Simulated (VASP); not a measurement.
Write the native input for VASP 6.6.1 that does the following.

```yaml
Task: single point
Functional: PBE
Dispersion: D3(BJ)
Potentials_or_basis: VASP PAW PBE potentials, release 64 (S, Zr_sv)
Cutoff: 400 eV
k_mesh: 9 × 9 × 1
Occupations: gaussian, width 0.05 eV
Spin: no spin polarisation
Dipole_correction: yes
Further_INCAR_settings: ALGO = Normal; EDIFF = 1e-06; NBANDS = 33; NELMDL = -8
```

The structure of ZrS2 lies in POSCAR:

```
ZrS2
1.0
    3.6299990375      0.0000000000      0.0000000000
   -1.8149995187      3.1436713822      0.0000000000
    0.0000000000      0.0000000000     26.7656400374
S Zr
4 2
Direct
    0.6666666667      0.3333333333      0.3374096177
    0.3333333333      0.6666666667      0.4467236707
    0.6666666667      0.3333333333      0.5532764380
    0.3333333333      0.6666666667      0.6625901972
    0.0000000000      0.0000000000      0.3920880175
    0.0000000000      0.0000000000      0.6079120589
```

The input as run:

INCAR

```
ALGO = Normal
DIPOL = 0.5 0.5 0.500
EDIFF = 1E-6
ENCUT = 400
GGA = PE
GGA_COMPAT = False
IDIPOL = 3
ISIF = 2
ISMEAR = 0
IVDW = 12
LASPH = True
LCHARG = False
LDIPOL = True
LREAL = False
LWAVE = False
NBANDS = 33
NELM = 120
NELMDL = -8
PREC = Accurate
SIGMA = 0.05
```

KPOINTS

```
k-points
0
Gamma
  9 9 1
```

Potentials or basis: VASP PAW PBE potentials, release 64 (S, Zr_sv).

Run with:

```console
$ cat potpaw_PBE.64/S/POTCAR potpaw_PBE.64/Zr_sv/POTCAR > POTCAR
$ mpirun -np 1 vasp_std > vasp.out
```

Results of the run:

| Quantity | Value |
| --- | --- |
| Largest force | 0.045 eV/Å |
| Band gap on the k mesh | 1.00 eV (least direct gap 1.65 eV) |
| Dispersion energy per atom | -0.302 eV |

Wall time 2.9 min on 1 thread of Intel Xeon 8481C, with other jobs on the host, peak memory 0.34 GiB.
